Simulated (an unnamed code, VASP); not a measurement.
## One calculation of Si8O, two programs

```
CELL_PARAMETERS angstrom
3.81552 0.00000 0.00000
0.00000 6.31294 0.00000
0.00000 0.00000 21.23187
ATOMIC_POSITIONS crystal
Si 0.00000 0.93690 0.18840
Si 0.00000 0.56310 0.18840
Si 0.50000 0.43690 0.24027
Si 0.50000 0.06310 0.24027
Si 0.50000 0.93327 0.34466
Si 0.50000 0.56673 0.34466
Si 0.00000 0.42663 0.38771
Si 0.00000 0.07337 0.38771
O 0.16667 0.25996 0.49133
```

Alike in both runs: task single point; functional PBE; dispersion D3(BJ); k mesh 7 × 4 × 1; occupations gaussian, width 0.05 eV; collinear spin.

|  | VASP | unnamed code |
| --- | --- | --- |
| version | VASP 6.6.1 | unnamed code |
| potentials or method | VASP PAW PBE potentials, release 64 (Si, O) | scalar-relativistic, plane waves, PAW |
| plane-wave cutoff (eV) | 520 | 420 |
| valence electrons in the cell | 38 | 38 |

The unnamed code gave:

* gap on the k mesh at the Fermi level (eV): none
* rms of the force components (eV/Å): 0.903
* net moment per atom (μB): 0.06
* size of the moment on the site where the two differ most (μB): 0.73

Question: Estimate VASP's values.

Answer: gap on the k mesh at the Fermi level (eV): none; rms of the force components (eV/Å): 0.897; net moment per atom (μB): 0.06; size of the moment on the site where the two differ most (μB): 0.62.

Site moments also hang on the region over which each program counts them. Atom by atom the forces differ by 0.007 eV/Å (rms over components). A gap of «none» marks a metal or a gap that the smearing closes. The unnamed code's warnings: stability check not made.

Cost of the runs:

|  | VASP | unnamed code |
| --- | --- | --- |
| wall time | not given | 63 s |
| run on | 1 core | 1 thread |
| processor | AMD EPYC 9R45 (Zen 5) | Intel Xeon 6975P-C (Granite Rapids) |
| launch command | `mpirun -np 1 vasp_std > vasp.out` | `dft run input.yaml --threads 1 --pin off --max-ram 3072MiB --backend cpu --events-out ev --progress --plain --runs-dir out` |

Each run was timed once on a host shared with other jobs, which can slow it. A run may also have computed things that aren't shown. The unnamed code was a development build. These times show the scale of the cost.
